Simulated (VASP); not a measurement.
# Bi2TeO4 (I4/mmm) in VASP: a series of runs, part 2 of 2

VASP 6.6.1. The steps go on from the part before.

### Step 3. Relaxation of cell and atoms, PBE

This run uses another cell than the first one, of 18.09 Å³/atom.

The input, INCAR:

```
ALGO = Normal
EDIFF = 1E-6
EDIFFG = -0.08
ENCUT = 600
GGA = PE
IBRION = 2
ISIF = 3
ISMEAR = 0
LASPH = True
LCHARG = False
LREAL = False
LWAVE = False
NELM = 100
NSW = 36
PREC = Accurate
SIGMA = 0.15
```

The input, KPOINTS:

```
k-points
0
Gamma
  4 4 4
```

The input, POSCAR:

```
Bi2TeO4
1.0
   -2.0500000000      2.0500000000      7.5350000000
    2.0500000000     -2.0500000000      7.5350000000
    2.0500000000      2.0500000000     -7.5350000000
Bi Te O
2 1 4
Direct
    0.6490000000      0.6490000000      0.0000000000
    0.3510000000      0.3510000000      0.0000000000
    0.0000000000      0.0000000000      0.0000000000
    0.5000000000      0.0000000000      0.5000000000
    0.0000000000      0.5000000000      0.5000000000
    0.2500000000      0.7500000000      0.5000000000
    0.7500000000      0.2500000000      0.5000000000
```

Potentials or basis: VASP PAW PBE potentials, release 64 (Bi_d, Te, O).

The run is started by

```sh
> cat potpaw_PBE.64/Bi_d/POTCAR potpaw_PBE.64/Te/POTCAR potpaw_PBE.64/O/POTCAR > POTCAR
> mpirun -np 1 vasp_std > vasp.out
```

OUTCAR:

```text
EDIFF = 1E-6
   EDIFFG = -0.08
   ENCUT = 600
   GGA = PE
   IBRION = 2
   ISIF = 3
   ISMEAR = 0
   LASPH = True
   LREAL = False
   NELM = 100
   NSW = 36
   PREC = Accurate

 ion  position               nearest neighbor table
   1  0.649  0.649  0.000-   6 2.55   7 2.55   6 2.55   7 2.55   3 3.67   3 3.67   3 3.67   3 3.67

   2  0.351  0.351  0.000-   6 2.55   7 2.55   6 2.55   7 2.55   3 3.67   3 3.67   3 3.67   3 3.67

   3  0.000  0.000  0.000-   4 2.05   5 2.05   5 2.05   4 2.05   1 3.67   2 3.67   1 3.67   2 3.67
                             1 3.67   2 3.67   1 3.67   2 3.67
   4  0.500  0.000  0.500-   3 2.05   3 2.05
   5  0.000  0.500  0.500-   3 2.05   3 2.05
   6  0.250  0.750  0.500-   1 2.55   2 2.55   2 2.55   1 2.55
   7  0.750  0.250  0.500-   1 2.55   2 2.55   2 2.55   1 2.55

  LATTYP: Found a body centered tetragonal cell.
 ALAT       =     4.1000000000
 C/A-ratio  =     3.6756097561

  Lattice vectors:

 A1 = (  -2.0500000000,   2.0500000000,   7.5350000000)
 A2 = (   2.0500000000,  -2.0500000000,   7.5350000000)
 A3 = (   2.0500000000,   2.0500000000,  -7.5350000000)

Analysis of symmetry for initial positions (statically):
=====================================================================
 Subroutine PRICEL returns:
 Original cell was already a primitive cell.

 Routine SETGRP: Setting up the symmetry group for a
 body centered tetragonal supercell.

 Subroutine GETGRP returns: Found 16 space group operations
 (whereof 16 operations were pure point group operations)
 out of a pool of 16 trial point group operations.

The static configuration has the point symmetry D_4h.

Analysis of symmetry for dynamics (positions and initial velocities):
=====================================================================
 Subroutine PRICEL returns:
 Original cell was already a primitive cell.

 Routine SETGRP: Setting up the symmetry group for a
 body centered tetragonal supercell.

 Subroutine GETGRP returns: Found 16 space group operations
 (whereof 16 operations were pure point group operations)
 out of a pool of 16 trial point group operations.

The dynamic configuration has the point symmetry D_4h.

 Subroutine INISYM returns: Found 16 space group operations
 (whereof 16 operations are pure point group operations),
 and found     1 'primitive' translations

----------------------------------------------------------------------------------------

                                     Primitive cell

  volume of cell :     126.6633

  direct lattice vectors                    reciprocal lattice vectors
    -2.050000000  2.050000000  7.535000000     0.000000000  0.243902439  0.066357001
     2.050000000 -2.050000000  7.535000000     0.243902439  0.000000000  0.066357001
     2.050000000  2.050000000 -7.535000000     0.243902439  0.243902439  0.000000000

  length of vectors
     8.073489023  8.073489023  8.073489023     0.252767979  0.252767979  0.344930137

  position of ions in fractional coordinates (direct lattice)
     0.649000000  0.649000000  0.000000000
     0.351000000  0.351000000  0.000000000
     0.000000000  0.000000000  0.000000000
     0.500000000  0.000000000  0.500000000
     0.000000000  0.500000000  0.500000000
     0.250000000  0.750000000  0.500000000
     0.750000000  0.250000000  0.500000000

  ion indices of the primitive-cell ions
   primitive index   ion index
                 1           1
[... 23 lines left out ...]
     0.063191995  0.063191995  0.086232534

  Shift w.r.t. Gamma in fractional coordinates (k-lattice)
     0.000000000  0.000000000  0.000000000

 Subroutine IBZKPT returns following result:
 ===========================================

 Found     13 irreducible k-points:

 Following reciprocal coordinates:
            Coordinates               Weight
  0.000000  0.000000  0.000000      1.000000
  0.250000  0.000000  0.000000      8.000000
  0.500000  0.000000  0.000000      4.000000
  0.250000  0.250000  0.000000      8.000000
  0.500000  0.250000  0.000000     16.000000
 -0.250000  0.250000  0.000000      4.000000
  0.500000  0.500000  0.000000      2.000000
  0.250000  0.250000  0.250000      2.000000
 -0.250000  0.250000  0.250000      4.000000
  0.500000  0.500000  0.250000      4.000000
 -0.250000  0.500000  0.250000      8.000000
 -0.250000 -0.250000  0.250000      2.000000
  0.500000  0.500000  0.500000      1.000000
   k-points           NKPTS =     13   k-points in BZ     NKDIM =     13   number of bands    NBANDS=     36
   number of dos      NEDOS =    301   number of ions     NIONS =      7
   total plane-waves  NPLWV = 262144
   dimension x,y,z NGX =    64 NGY =   64 NGZ =   64
   dimension x,y,z NGXF=   128 NGYF=  128 NGZF=  128
   ions per type =               2   1   4
   NGX,Y,Z   is equivalent  to a cutoff of  13.18, 13.18, 13.18 a.u.
   NGXF,Y,Z  is equivalent  to a cutoff of  26.36, 26.36, 26.36 a.u.
 SYSTEM =  unknown system
   PREC   = accura    normal or accurate (medium, high low for compatibility)
   ISTART =      0    job   : 0-new  1-cont  2-samecut
   ICHARG =      2    charge: 1-file 2-atom 10-const
   ISPIN  =      1    spin polarized calculation?
   LNONCOLLINEAR =      F non collinear calculations
   LSORBIT =      F    spin-orbit coupling
   LASPH  =      T    aspherical Exc in radial PAW
   ENCUT  =  600.0 eV  44.10 Ry    6.64 a.u.  16.12 16.12 16.12*2*pi/ulx,y,z
   NELM   =    100;   NELMIN=  2; NELMDL= -5     # of ELM steps
   EDIFF  = 0.1E-05   stopping-criterion for ELM
   LREAL  =      F    real-space projection
   EDIFFG = -.8E-01   stopping-criterion for IOM
   NSW    =     36    number of steps for IOM
   IBRION =      2    ionic relax: 0-MD 1-quasi-New 2-CG
   NFREE  =      1    steps in history (QN), initial steepest desc. (CG)
   ISIF   =      3    stress and relaxation
   ISYM   =      2    0-nonsym 1-usesym 2-fastsym
   POTIM  = 0.5000    time-step for ionic-motion
   TEBEG  =    0.0;   TEEND  =   0.0 temperature during run
   PSTRESS=    0.0 pullay stress
   NELECT =      60.0000    total number of electrons
   NUPDOWN=      -1.0000    fix difference up-down
   EMIN   =  10.00;   EMAX   =-10.00  energy-range for DOS
   EFERMI =   0.00;   METHOD = LEGACY
   ISMEAR =     0;   SIGMA  =   0.15  broadening in eV -4-tet -1-fermi 0-gaus
   EFERMI_NEDOS =   21; number of points for ismear=-14 and -15
   IALGO  =     38    algorithm
   IMIX   =      4    mixing-type and parameters
     AMIX     =   0.40;   BMIX     =  1.00
     AMIX_MAG =   1.60;   BMIX_MAG =  1.00
  volume/ion in A,a.u.               =      18.09       122.11
  Fermi-wavevector in a.u.,A,eV,Ry     =   1.276169  2.411610 22.158555  1.628608
  Thomas-Fermi vector in A             =   2.408840
   LORBIT       =      0    0 simple, 1 ext, 2 COOP (PROOUT), +10 PAW based schemes
   GGA     = PE    functional components
   LHFCALC =     F    Hartree Fock is set to
   AEXX    =    0.0000 exact exchange contribution
   IVDW    =     0    specifies the selected vdW correction
   LEPSILON=     F    determine dielectric tensor
   LRPA    =     F    only Hartree local field effects (RPA)
 conjugate gradient relaxation of ions
 non-spin polarized calculation
 Gauss-broadening in eV      SIGMA  =   0.15
  energy-cutoff  :      600.00
  volume of cell :      126.66
 maximum number of plane-waves:      4270
   NGX = 33   NGY = 33   NGZ = 33

--------------------------------------- Ionic step        1  -------------------------------------------

 number of electron      60.0000010 magnetization

 Free energy of the ion-electron system (eV)
  ---------------------------------------------------
  ext. energy  EPLUGINS =         0.00000000
  ---------------------------------------------------
  free energy    TOTEN  =       -35.32739870 eV

  energy without entropy =      -35.31500149  energy(sigma->0) =      -35.32120009

------------------------ aborting loop because EDIFF is reached ----------------------------------------

  FORCE on cell =-STRESS in cart. coord.  units (eV):
  Direction    XX          YY          ZZ          XY          YZ          ZX
  --------------------------------------------------------------------------------------
  -------------------------------------------------------------------------------------
  Total       -0.3408203     -0.3408203    -12.5616081      0.0000000      0.0000000      0.0000000
  in kB       -4.3110704     -4.3110704   -158.8930321      0.0000000      0.0000000      0.0000000
  external PRESSURE =     -55.8383910 kB  Pullay stress =       0.0000000 kB
[... 315 lines left out ...]
--------------------------------------- Ionic step        9  -------------------------------------------

 number of electron      59.9999996 magnetization

 Free energy of the ion-electron system (eV)
  ---------------------------------------------------
  ext. energy  EPLUGINS =         0.00000000
  ---------------------------------------------------
  free energy    TOTEN  =       -36.87949998 eV

  energy without entropy =      -36.86127412  energy(sigma->0) =      -36.87038705

 E-fermi :   7.8872     XC(G=0): -10.6976

 val. band max:        7.8801447667   @ k =   0.5000   0.5000   0.5000
 cond. band min:       7.9204978852   @ k =   0.2500   0.2500   0.2500
 fundamental gap:      0.0403531184
 Fermi energy:         7.8871999983

 k-point     1 :       0.0000    0.0000    0.0000
  band No.  band energies     occupation
      1     -16.2747      2.00000
      2     -16.1691      2.00000
      3     -16.1691      2.00000
      4     -16.1665      2.00000
      5     -16.1593      2.00000
      6     -16.1344      2.00000
[... 530 lines left out ...]
  FREE ENERGIE OF THE ION-ELECTRON SYSTEM (eV)
  ---------------------------------------------------
  free  energy   TOTEN  =       -36.8794999782 eV

  energy  without entropy=      -36.8612741178  energy(sigma->0) =      -36.87038705

 reached required accuracy - stopping structural energy minimisation
```

It took 15 min on 1 thread of Intel Xeon 6975P-C (Granite Rapids), shared host; peak memory 0.68 GiB.

What came out:

| Property | Result |
| --- | --- |
| Free energy | -36.8795 eV |
| Relaxed volume | 16.29 Å³/atom |
| Relaxed cell | a = 6.976 Å, b = 6.976 Å, c = 6.976 Å, α = 144.48°, β = 144.48°, γ = 51.11° |
| Space group after relaxing (to 0.1 Å) | I4/mmm (No. 139) |
| Energy gained by relaxing | 221.7 meV/atom |
| Ionic steps | 9 |
| Pressure after relaxing | -0.2 GPa |
| Largest force after relaxing | 0.051 eV/Å |
| Band gap on the k mesh | zero (bands 30 and 31 overlap by 0.04 eV) |

Forces in eV/Å, atoms in the order of the input:
```
Bi   0.000  0.000 -0.051
Bi   0.000  0.000  0.051
Te   0.000  0.000  0.000
O    0.000  0.000  0.000
O    0.000  0.000  0.000
O    0.000  0.000  0.000
O    0.000  0.000  0.000
```

The path:
```csv
step,energy change (eV),largest force (eV/Å),pressure (GPa),volume (Å³)
1,0.0000,3.1218,-5.58,126.66
2,-1.2405,0.5656,2.83,115.15
3,-1.2873,0.0950,5.46,112.69
4,-1.4883,0.1132,-3.22,119.22
5,-1.5002,0.1196,-1.67,117.90
6,-1.5357,0.1777,-0.86,116.01
7,-1.5490,0.2113,0.03,114.12
8,-1.5490,0.2119,0.10,113.94
9,-1.5521,0.0514,-0.20,114.00
```

Final structure:
```
Bi Te O
1.0
    -2.12804    2.12804    6.29330
     2.12804   -2.12804    6.29330
     2.12804    2.12804   -6.29330
Bi Te O
2 1 4
Direct
  0.66242 0.66242 0.00000
  0.33758 0.33758 0.00000
  0.00000 0.00000 0.00000
  0.50000 0.00000 0.50000
  0.00000 0.50000 0.50000
  0.25000 0.75000 0.50000
  0.75000 0.25000 0.50000
```

Levels at points of the mesh, in eV from the Fermi level:
```csv
k point,band 26,band 27,band 28,band 29,band 30,band 31,band 32,band 33,band 34,band 35
"(0.00, 0.00, 0.00)",-3.23,-3.19,-3.19,-2.84,-0.42,0.50,2.14,2.51,2.51,3.29
"(0.50, 0.00, 0.00)",-3.56,-2.57,-2.36,-1.59,-0.51,1.86,1.94,2.54,2.62,2.93
"(0.50, 0.50, 0.00)",-2.91,-2.60,-2.33,-2.14,-0.53,0.04,0.80,1.44,2.56,3.46
"(0.50, 0.50, 0.50)",-3.28,-3.28,-2.89,-2.60,-0.31,-0.01,1.62,1.62,1.82,4.08
```

Caveat: the k points lie up to 0.39 Å⁻¹ apart in the final cell; spin-orbit coupling is left out, which moves the levels of the heavy elements; the relaxation stopped at a loose force limit of 0.08 eV/Å, so its end isn't a converged minimum.

The gap in the log of VASP goes by the Fermi energy; the results here count the filled bands.